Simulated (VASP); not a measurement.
# Ge (Fd-3m) in VASP: a series of runs

Ge is run at these levels: LDA; tasks: single point.

All numbers are computed with VASP 6.6.1; they aren't measurements. Logs are shortened: lines on timing, memory, paths and dates and some standing lists are left out, and cuts for length are marked.

**Experimental background.**

“Temperature-dependent photoluminescence in Ge: experiment and theory”, 2020, arxiv:2003.00143 reports, for a bulk crystal of Ge at 0 K: band gap 0.744 eV (indirect).

How close the calculation comes is told below.

## (1) The cell of the first run

Symmetry: Fd-3m, No. 227, cubic system. Conventional cell: a = 5.658 Å, b = 5.658 Å, c = 5.658 Å, α = 90.00°, β = 90.00°, γ = 90.00°. Ge (site symmetry -43m) has 4 Ge at 2.45 Å within 3.2 Å.

## (2) Single point, LDA

File INCAR:

```
SYSTEM = Ge
ALGO = Normal
EDIFF = 1E-6
ENCUT = 520
GGA = CA
ISIF = 2
ISMEAR = 0
LASPH = .True.
LCHARG = .False.
LREAL = .False.
LWAVE = .False.
NBANDS = 21
NELM = 100
PREC = Accurate
SIGMA = 0.1
```

File KPOINTS:

```
k-points
0
Gamma
  6 6 6
  0 0 0
```

File POSCAR:

```
Ge
1.0
    0.0000000000      2.8289100000      2.8289100000
    2.8289100000      0.0000000000      2.8289100000
    2.8289100000      2.8289100000      0.0000000000
Ge
2
Direct
    0.0000000000      0.0000000000      0.0000000000
    0.2500000000      0.2500000000      0.2500000000
```

Potentials or basis: VASP PAW LDA potentials, release 64 (Ge_d).

The run is started by

```bash
> cat potpaw_LDA.64/Ge_d/POTCAR > POTCAR
> mpirun -np 1 vasp_std > vasp.out
```

OUTCAR:

```text
SYSTEM = Ge
   EDIFF = 1E-6
   ENCUT = 520
   GGA = CA
   ISIF = 2
   ISMEAR = 0
   LASPH = .True.
   LREAL = .False.
   NELM = 100
   PREC = Accurate

 ion  position               nearest neighbor table
   1  0.000  0.000  0.000-   2 2.45   2 2.45   2 2.45   2 2.45
   2  0.250  0.250  0.250-   1 2.45   1 2.45   1 2.45   1 2.45

  LATTYP: Found a face centered cubic cell.
 ALAT       =     5.6578200000

  Lattice vectors:

 A1 = (   0.0000000000,   2.8289100000,   2.8289100000)
 A2 = (   2.8289100000,   0.0000000000,   2.8289100000)
 A3 = (   2.8289100000,   2.8289100000,   0.0000000000)

Analysis of symmetry for initial positions (statically):
[... 6 lines left out ...]

 Subroutine GETGRP returns: Found 48 space group operations
 (whereof 24 operations were pure point group operations)
 out of a pool of 48 trial point group operations.

The static configuration has the point symmetry T_d .
 The point group associated with its full space group is O_h .

Analysis of symmetry for dynamics (positions and initial velocities):
[... 6 lines left out ...]

 Subroutine GETGRP returns: Found 48 space group operations
 (whereof 24 operations were pure point group operations)
 out of a pool of 48 trial point group operations.

The dynamic configuration has the point symmetry T_d .
 The point group associated with its full space group is O_h .

 Subroutine INISYM returns: Found 48 space group operations
 (whereof 24 operations are pure point group operations),
 and found     1 'primitive' translations

----------------------------------------------------------------------------------------

                                     Primitive cell

  volume of cell :      45.2780

  direct lattice vectors                    reciprocal lattice vectors
     0.000000000  2.828910000  2.828910000    -0.176746521  0.176746521  0.176746521
     2.828910000  0.000000000  2.828910000     0.176746521 -0.176746521  0.176746521
     2.828910000  2.828910000  0.000000000     0.176746521  0.176746521 -0.176746521

  length of vectors
     4.000682889  4.000682889  4.000682889     0.306133954  0.306133954  0.306133954

  position of ions in fractional coordinates (direct lattice)
     0.000000000  0.000000000  0.000000000
     0.250000000  0.250000000  0.250000000

  ion indices of the primitive-cell ions
   primitive index   ion index
                 1           1
                 2           2

----------------------------------------------------------------------------------------

 KPOINTS: k-points

Automatic generation of k-mesh.
 Grid dimensions read from file:
 generate k-points for:    6    6    6

 Generating k-lattice:

  Cartesian coordinates                     Fractional coordinates (reciprocal lattice)
    -0.029457753  0.029457753  0.029457753     0.166666667  0.000000000  0.000000000
     0.029457753 -0.029457753  0.029457753     0.000000000  0.166666667  0.000000000
     0.029457753  0.029457753 -0.029457753     0.000000000  0.000000000  0.166666667

  Length of vectors
     0.051022326  0.051022326  0.051022326

  Shift w.r.t. Gamma in fractional coordinates (k-lattice)
     0.000000000  0.000000000  0.000000000

 Subroutine IBZKPT returns following result:
 ===========================================

 Found     16 irreducible k-points:

 Following reciprocal coordinates:
            Coordinates               Weight
  0.000000  0.000000  0.000000      1.000000
  0.166667  0.000000  0.000000      8.000000
  0.333333  0.000000  0.000000      8.000000
  0.500000  0.000000  0.000000      4.000000
  0.166667  0.166667  0.000000      6.000000
  0.333333  0.166667  0.000000     24.000000
[... 8 lines left out ...]
 -0.333333  0.333333  0.166667     24.000000
 -0.333333  0.500000  0.166667     12.000000
   k-points           NKPTS =     16   k-points in BZ     NKDIM =     16   number of bands    NBANDS=     21
   number of dos      NEDOS =    301   number of ions     NIONS =      2
   total plane-waves  NPLWV =  27000
   dimension x,y,z NGX =    30 NGY =   30 NGZ =   30
   dimension x,y,z NGXF=    60 NGYF=   60 NGZF=   60
   ions per type =               2
   NGX,Y,Z   is equivalent  to a cutoff of  12.47, 12.47, 12.47 a.u.
   NGXF,Y,Z  is equivalent  to a cutoff of  24.93, 24.93, 24.93 a.u.
 SYSTEM =  Ge
   PREC   = accura    normal or accurate (medium, high low for compatibility)
   ISTART =      0    job   : 0-new  1-cont  2-samecut
   ICHARG =      2    charge: 1-file 2-atom 10-const
   ISPIN  =      1    spin polarized calculation?
   LNONCOLLINEAR =      F non collinear calculations
   LSORBIT =      F    spin-orbit coupling
   LASPH  =      T    aspherical Exc in radial PAW
   ENCUT  =  520.0 eV  38.22 Ry    6.18 a.u.   7.44  7.44  7.44*2*pi/ulx,y,z
   NELM   =    100;   NELMIN=  2; NELMDL= -5     # of ELM steps
   EDIFF  = 0.1E-05   stopping-criterion for ELM
   LREAL  =      F    real-space projection
   EDIFFG = 0.1E-04   stopping-criterion for IOM
   NSW    =      0    number of steps for IOM
   IBRION =     -1    ionic relax: 0-MD 1-quasi-New 2-CG
   NFREE  =      0    steps in history (QN), initial steepest desc. (CG)
   ISIF   =      2    stress and relaxation
   ISYM   =      2    0-nonsym 1-usesym 2-fastsym
   POTIM  = 0.5000    time-step for ionic-motion
   TEBEG  =    0.0;   TEEND  =   0.0 temperature during run
   PSTRESS=    0.0 pullay stress
   NELECT =      28.0000    total number of electrons
   NUPDOWN=      -1.0000    fix difference up-down
   EMIN   =  10.00;   EMAX   =-10.00  energy-range for DOS
   EFERMI =   0.00;   METHOD = LEGACY
   ISMEAR =     0;   SIGMA  =   0.10  broadening in eV -4-tet -1-fermi 0-gaus
   EFERMI_NEDOS =   21; number of points for ismear=-14 and -15
   IALGO  =     38    algorithm
   IMIX   =      4    mixing-type and parameters
     AMIX     =   0.40;   BMIX     =  1.00
     AMIX_MAG =   1.60;   BMIX_MAG =  1.00
  volume/ion in A,a.u.               =      22.64       152.78
  Fermi-wavevector in a.u.,A,eV,Ry     =   1.394756  2.635708 26.468033  1.945346
  Thomas-Fermi vector in A             =   2.518275
   LORBIT       =      0    0 simple, 1 ext, 2 COOP (PROOUT), +10 PAW based schemes
   GGA     = CA    functional components
   LHFCALC =     F    Hartree Fock is set to
   AEXX    =    0.0000 exact exchange contribution
   IVDW    =     0    specifies the selected vdW correction
   LEPSILON=     F    determine dielectric tensor
   LRPA    =     F    only Hartree local field effects (RPA)
 non-spin polarized calculation
 Gauss-broadening in eV      SIGMA  =   0.10
  energy-cutoff  :      520.00
  volume of cell :       45.28
 maximum number of plane-waves:      1243
 NGX is ok and might be reduce to    30
   NGX = 15   NGY = 15   NGZ = 15

 number of electron      28.0000022 magnetization

 Free energy of the ion-electron system (eV)
  ---------------------------------------------------
  ext. energy  EPLUGINS =         0.00000000
  ---------------------------------------------------
  free energy    TOTEN  =       -10.34249095 eV

  energy without entropy =      -10.34102817  energy(sigma->0) =      -10.34175956

 E-fermi :   4.7259     XC(G=0): -10.2844

 val. band max:        4.5900477218   @ k =   0.0000   0.0000   0.0000
 cond. band min:       4.7330013148   @ k =   0.0000   0.0000   0.0000
 fundamental gap:      0.1429535930
 Fermi energy:         4.7259280459

 k-point     1 :       0.0000    0.0000    0.0000
  band No.  band energies     occupation
      1     -20.2029      2.00000
      2     -20.2029      2.00000
      3     -20.2029      2.00000
      4     -20.1663      2.00000
      5     -20.1663      2.00000
      6     -19.9556      2.00000
[... 13 lines left out ...]
     20      14.2769      0.00000
     21      14.2769      0.00000

 k-point     2 :       0.1667    0.0000    0.0000
  band No.  band energies     occupation
      1     -20.2147      2.00000
      2     -20.2147      2.00000
      3     -20.1986      2.00000
      4     -20.1490      2.00000
      5     -20.1490      2.00000
      6     -19.9728      2.00000
[... 13 lines left out ...]
     20      13.0871      0.00000
     21      13.0871      0.00000

 k-point     3 :       0.3333    0.0000    0.0000
  band No.  band energies     occupation
      1     -20.2249      2.00000
      2     -20.2249      2.00000
      3     -20.1897      2.00000
      4     -20.1299      2.00000
      5     -20.1299      2.00000
      6     -19.9871      2.00000
[... 13 lines left out ...]
     20      13.6972      0.00000
     21      13.6972      0.00000

 k-point     4 :       0.5000    0.0000    0.0000
  band No.  band energies     occupation
      1     -20.2274      2.00000
      2     -20.2274      2.00000
      3     -20.1851      2.00000
      4     -20.1244      2.00000
      5     -20.1244      2.00000
      6     -19.9903      2.00000
[... 13 lines left out ...]
     20      15.6406      0.00000
     21      15.9009      0.00000

 k-point     5 :       0.1667    0.1667    0.0000
  band No.  band energies     occupation
      1     -20.2124      2.00000
      2     -20.2124      2.00000
      3     -20.2117      2.00000
      4     -20.1506      2.00000
      5     -20.1290      2.00000
      6     -20.0065      2.00000
[... 13 lines left out ...]
     20      12.9486      0.00000
     21      14.7491      0.00000
[... 190 lines left out ...]
     20      16.1657      0.00000
     21      17.5581      0.00000

 k-point    14 :       0.5000    0.3333    0.1667
  band No.  band energies     occupation
      1     -20.2422      2.00000
      2     -20.2392      2.00000
      3     -20.1636      2.00000
      4     -20.1095      2.00000
      5     -20.0753      2.00000
      6     -20.0590      2.00000
[... 13 lines left out ...]
     20      14.5631      0.00000
     21      17.0127      0.00000

 k-point    15 :      -0.3333    0.3333    0.1667
  band No.  band energies     occupation
      1     -20.2523      2.00000
      2     -20.2420      2.00000
      3     -20.1415      2.00000
      4     -20.0914      2.00000
      5     -20.0689      2.00000
      6     -20.0609      2.00000
[... 13 lines left out ...]
     20      16.4545      0.00000
     21      16.5894      0.00000

 k-point    16 :      -0.3333    0.5000    0.1667
  band No.  band energies     occupation
      1     -20.2477      2.00000
      2     -20.2477      2.00000
      3     -20.1212      2.00000
      4     -20.1212      2.00000
      5     -20.0554      2.00000
      6     -20.0554      2.00000
[... 13 lines left out ...]
     20      15.6780      0.00000
     21      17.6250      0.00000

------------------------ aborting loop because EDIFF is reached ----------------------------------------

  FORCE on cell =-STRESS in cart. coord.  units (eV):
  Direction    XX          YY          ZZ          XY          YZ          ZX
  --------------------------------------------------------------------------------------
  -------------------------------------------------------------------------------------
  Total       -0.2757136     -0.2757136     -0.2757136      0.0000000      0.0000000      0.0000000
  in kB       -9.7562158     -9.7562158     -9.7562158      0.0000000      0.0000000      0.0000000
  external PRESSURE =      -9.7562158 kB  Pullay stress =       0.0000000 kB

 VOLUME and BASIS-vectors are now :
 -----------------------------------------------------------------------------
  energy-cutoff  :      520.00
  volume of cell :       45.28
      direct lattice vectors                 reciprocal lattice vectors
     0.000000000  2.828910000  2.828910000    -0.176746521  0.176746521  0.176746521
     2.828910000  0.000000000  2.828910000     0.176746521 -0.176746521  0.176746521
     2.828910000  2.828910000  0.000000000     0.176746521  0.176746521 -0.176746521

 POSITION                                       TOTAL-FORCE (eV/Angst)
 -----------------------------------------------------------------------------------
      0.00000      0.00000      0.00000         0.000000     -0.000000     -0.000000
      1.41446      1.41446      1.41446        -0.000000      0.000000      0.000000
 -----------------------------------------------------------------------------------
    total drift:                                0.000000     -0.000000      0.000000

  FREE ENERGIE OF THE ION-ELECTRON SYSTEM (eV)
  ---------------------------------------------------
  free  energy   TOTEN  =       -10.3424909456 eV

  energy  without entropy=      -10.3410281710  energy(sigma->0) =      -10.34175956
```

It took 7.4 s on 1 thread of Intel Xeon Platinum 8488C (Sapphire Rapids), shared host; peak memory 0.14 GiB.

What came out:

| Quantity | Value |
| --- | --- |
| Free energy | -10.3425 eV |
| Pressure | -1.0 GPa |
| Band gap on the k mesh | zero (filled and empty bands touch) |

## (3) Single point, LDA

This run uses another cell than the first one, of 22.21 Å³/atom, 0.981 times its volume.

File INCAR:

```
SYSTEM = Ge
PREC = Accurate ; ENCUT = 520
EDIFF = 1E-6 ; ISMEAR = 0
SIGMA = 0.1 ; LREAL = .FALSE.
LASPH = .TRUE. ; NELM = 100
ALGO = Normal ; ISIF = 2
LWAVE = .FALSE. ; LCHARG = .TRUE.
LELF = .TRUE. ; LVHAR = .TRUE.
NBANDS = 21
```

File KPOINTS:

```
Automatic mesh
0
G
  14 14 14
  0 0 0
```

File POSCAR:

```
Ge
1.0
    0.0000000000      2.8109102548      2.8109102548
    2.8109102548      0.0000000000      2.8109102548
    2.8109102548      2.8109102548      0.0000000000
Ge
2
Direct
    0.0000000000      0.0000000000      0.0000000000
    0.2500000000      0.2500000000      0.2500000000
```

Potentials or basis: VASP PAW LDA potentials, release 64 (Ge_d).

The run is started by

```bash
> cat potpaw_LDA.64/Ge_d/POTCAR > POTCAR
> mpirun -np 1 vasp_std > vasp.out
```

Wall time 76 s (1 thread of Intel Xeon Platinum 8488C (Sapphire Rapids), shared host); peak memory 0.19 GiB.

The run converged. Its results:

- Free energy: -10.3919 eV
- Pressure: 0.2 GPa

Levels at points of the mesh, in eV from the Fermi level:
```tsv
k point	band 10	band 11	band 12	band 13	band 14	band 15	band 16	band 17	band 18	band 19
(0.00, 0.00, 0.00)	-24.73	-12.99	-0.04	-0.04	-0.04	-0.01	2.50	2.50	2.50	6.22
(0.50, 0.00, 0.00)	-24.70	-10.85	-7.76	-1.47	-1.47	0.09	3.69	3.69	6.94	10.48
(0.50, 0.50, 0.00)	-24.69	-9.03	-9.03	-3.18	-3.18	0.61	0.61	9.53	9.53	11.59
```

## (4) Comparison with measurements

Step 2. A measured gap of Ge is 0.744 eV (indirect; 0 K; “Temperature-dependent photoluminescence in Ge: experiment and theory”, 2020, arxiv:2003.00143); the calculated 0.00 eV misses it by -0.74 eV. 3 values of this kind are on record (0.666 to 0.807 eV); this one was drawn at random among those near their median. Spin-orbit coupling on Ge is left out. The value is that of LDA on a finite k mesh, which can miss the band edges, without temperature or zero-point motion. Semilocal functionals fall short of measured gaps as a rule.
